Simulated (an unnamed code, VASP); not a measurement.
**AlNi3: VASP beside the unnamed code**

File POSCAR:

```
AlNi3
1.0
    3.5680000000      0.0000000000      0.0000000000
    0.0000000000      3.5680000000      0.0000000000
    0.0000000000      0.0000000000      3.5680000000
Al Ni
1 3
Direct
    0.0000000000      0.0000000000      0.0000000000
    0.0000000000      0.5000000000      0.5000000000
    0.5000000000      0.0000000000      0.5000000000
    0.5000000000      0.5000000000      0.0000000000
```

INCAR.step1

```
PREC = Accurate ; ENCUT = 520
EDIFF = 1E-5 ; ISMEAR = 0
SIGMA = 0.1 ; LREAL = False
LASPH = True ; NELM = 100
ALGO = Normal ; ISIF = 2
LWAVE = True ; LCHARG = False
NBANDS = 24 ; GGA = PE
KPAR = 8
```

Contents of INCAR.step2:

```
PREC = Accurate ; ENCUT = 520
EDIFF = 1E-6 ; ISMEAR = 0
SIGMA = 0.1 ; LREAL = False
LASPH = True ; NELM = 100
ALGO = Normal ; ISIF = 2
LWAVE = False ; LCHARG = False
GGA = PE ; LHFCALC = True
HFSCREEN = 0.2079 ; PRECFOCK = Normal
NBANDS = 24 ; ISTART = 1
KPAR = 8
```

Contents of KPOINTS:

```
regular mesh
0
Gamma
  8 8 8
```

Input for the unnamed code:

```yaml
crystal:
  lattice:
    - [3.568, 0.0, 0.0]
    - [0.0, 3.568, 0.0]
    - [0.0, 0.0, 3.568]
  atoms:
    - { symbol: Al, position: [0.0, 0.0, 0.0] }
    - { symbol: Ni, position: [0.0, 0.5, 0.5] }
    - { symbol: Ni, position: [0.5, 0.0, 0.5] }
    - { symbol: Ni, position: [0.5, 0.5, 0.0] }
scf:
  occupations: { method: gaussian, width: 0.1 }
output:
  forces: true
  stress: true
hamiltonian:
  xc: hse06
kpoints:
  mp_grid: { grid: [8, 8, 8] }
```

Alike in both runs: task single point; functional HSE06; k mesh 8 × 8 × 8; occupations gaussian, width 0.1 eV; no spin polarisation.

|  | VASP | unnamed code |
| --- | --- | --- |
| version | VASP 6.6.1 | unnamed code |
| potentials or method | VASP PAW PBE potentials, release 64 (Al, Ni) | scalar-relativistic, plane waves, PAW |
| plane-wave cutoff (eV) | 520 | 420 |
| valence electrons in the cell | 33 | 57 |

VASP gave:

| Property | Result |
| --- | --- |
| gap on the k mesh at the Fermi level (eV) | none |
| pressure (GPa) | -6.7 |

**Question.** What did the unnamed code give for the same quantities?

**Answer.** gap on the k mesh at the Fermi level (eV): none; pressure (GPa): -7.0.

A gap of «none» marks a metal or a gap that the smearing closes. VASP's potentials hold 33 valence electrons a cell and the unnamed code's 57, so a difference there can come from the potentials and not from the codes. The unnamed code's warnings: filled band counts differ across k points, stress exchange threshold loose, stress scf threshold loose.

Time and hardware:

|  | VASP | unnamed code |
| --- | --- | --- |
| wall time | not given | 105 s |
| run on | 8 cores (one MPI rank each) | 4 threads |
| processor | Intel Xeon 6975P-C (Granite Rapids) | Intel Xeon Platinum 8259CL (Skylake/Cascade Lake) |
| launch command | `mpirun -np 8 vasp_std > vasp.out` | `dft run input.yaml --threads 4 --pin off --max-ram 9216MiB --backend cpu --events-out ev --progress --plain --runs-dir out` |

Each run was timed once on a shared host, so it is rough. A run may also have computed things that aren't shown. The unnamed code was a development build. These times show the scale of the cost.
